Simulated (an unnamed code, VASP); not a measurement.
# One calculation of LaF, two programs

INCAR

```
ALGO = Normal
EDIFF = 1E-6
ENCUT = 600
GGA = PE
GGA_COMPAT = F
ISIF = 2
ISMEAR = -1
LASPH = T
LCHARG = F
LMAXMIX = 6
LREAL = F
LWAVE = F
NBANDS = 26
NELM = 200
PREC = Accurate
SIGMA = 0.1029
```

Contents of KPOINTS:

```
k-points
0
Gamma
  10 10 10
```

The input POSCAR:

```
LaF
1.0
    3.7643280000      0.0000000000      0.0000000000
   -1.8821640000      3.2600070000      0.0000000000
   -1.8821640000      1.0866690000      8.4402110000
La F
2 2
Direct
    0.2210100000      0.7789900000      0.6630300000
    0.7789900000      0.2210100000      0.3369700000
    0.3843000000      0.6157000000      0.1529000000
    0.6157000000      0.3843000000      0.8471000000
```

Input for the unnamed code:

```yaml
crystal:
  lattice:
    - [3.764328, 0.0, 0.0]
    - [-1.882164, 3.260007, 0.0]
    - [-1.882164, 1.086669, 8.440211]
  atoms:
    - { symbol: La, position: [0.22101, 0.77899, 0.66303] }
    - { symbol: La, position: [0.77899, 0.22101, 0.33697] }
    - { symbol: F, position: [0.3843, 0.6157, 0.1529] }
    - { symbol: F, position: [0.6157, 0.3843, 0.8471] }
  symmetry: { tolerance: 0.0003 }
kpoints:
  mp_grid: { grid: [10, 10, 10], shift: [0, 0, 0] }
  band_path:
    path:
      - [0.0, 0.0, 0.0]
      - [0.0, 0.0, 0.5]
      - [0.64456494, -0.32228247, 0.17771753]
      - [0.67771753, -0.35543506, -0.17771753]
      - [0.5, 0.0, 0.0]
      - [0.0, 0.0, 0.0]
      - [0.67771753, -0.33885877, -0.33885877]
      - [0.66114123, -0.33885877, 0.0]
      - [0.5, -0.5, 0.0]
      - [0.0, 0.0, 0.0]
    npoints: 6
magnetization:
  spin_polarized: false
scf:
  occupations: { method: fermi_dirac, width: 0.1029 }
  lower_state_search: "off"
  max_iter: 200
hamiltonian:
  pseudopotentials: { kind: paw }
  xc: pbe
basis:
  ecutwfc: 420
  fft_grid_basis: typed
output:
  forces: true
  stress: true
  eigenvalues: true
  bader: true
  populations: true
  elf: true
  write_potential: true
  volumetric_format: npy
  dos:
    e_range: [-12, 8]
    de: 0.05
    projected: { site_lists: { F: [F], La: [La] } }
checkpoint:
  read: saved_state
```

Alike in both runs: task single point; functional PBE; k mesh 10 × 10 × 10; occupations fermi-dirac, width 0.1029 eV; no spin polarisation.

|  | VASP | unnamed code |
| --- | --- | --- |
| version | VASP 6.6.1 | unnamed code |
| potentials or method | VASP PAW PBE potentials, release 64 (La, F) | PAW plane waves |
| plane-wave cutoff (eV) | 600 | 420 |
| valence electrons in the cell | 36 | 36 |

```tsv
	VASP	unnamed code	unnamed code less VASP
pressure (GPa)	-2.3	-2.2	+0.15
traceless stress, the component that is largest in VASP (GPa)	-3.12	-3.12	+0.010
rms of the force components (eV/Å)	1.058	1.052	-0.0059
```

Atom by atom the forces differ by 0.006 eV/Å (rms over components). The unnamed code's warnings: structure snapped to symmetry.

Spin-orbit coupling is off throughout.
